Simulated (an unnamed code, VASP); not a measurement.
**Two plane-wave programs on SnO2**

```
Sn O
1.0
     4.88046    0.00000    0.00000
     0.00000    4.88047    0.00000
     0.00000    0.00000    3.16840
Sn O
2 4
Direct
  0.50000 0.50000 0.50000
  0.00000 0.00000 0.00000
  0.32854 0.32860 0.00000
  0.82854 0.17140 0.50000
  0.17146 0.82860 0.50000
  0.67146 0.67140 0.00000
```

Alike in both runs: task single point; functional PBE; k mesh 6 × 6 × 8; occupations gaussian, width 0.05 eV; no spin polarisation.

|  | VASP | unnamed code |
| --- | --- | --- |
| version | VASP 6.6.1 | unnamed code |
| potentials or method | VASP PAW PBE potentials, release 64 (Sn_d, O) | scalar-relativistic, plane waves, PAW |
| plane-wave cutoff (eV) | 520 | 520 |
| valence electrons in the cell | 52 | 52 |

|  | VASP | unnamed code | unnamed code less VASP |
| --- | --- | --- | --- |
| gap on the k mesh at the Fermi level (eV) | 1.36 | 1.37 | +0.012 |
| least direct gap on the mesh (eV) | 1.36 | 1.37 | +0.012 |
| pressure (GPa) | 14.1 | 13.4 | -0.70 |
| traceless stress, the component that is largest in VASP (GPa) | 9.16 | 8.45 | -0.706 |
| rms of the force components (eV/Å) | 1.762 | 1.726 | -0.0354 |

Atom by atom the forces differ by 0.035 eV/Å (rms over components). With one functional, cell and mesh, what is left measures potentials, basis and numerics.

Run times:

|  | VASP | unnamed code |
| --- | --- | --- |
| wall time | not given | 2.5 s |
| run on | 1 core | 2 threads |
| processor | Intel Xeon 6975P-C (Granite Rapids) | AMD EPYC 9R45 (Zen 5) |
| launch command | `mpirun -np 1 vasp_std > vasp.out` | `dft run input.yaml --threads 2 --pin off --max-ram 4096MiB --backend cpu --events-out ev --progress --plain --runs-dir out` |

Each run was timed once on a host shared with other jobs, which can slow it. A time includes anything else that the run computed. The unnamed code was a development build.
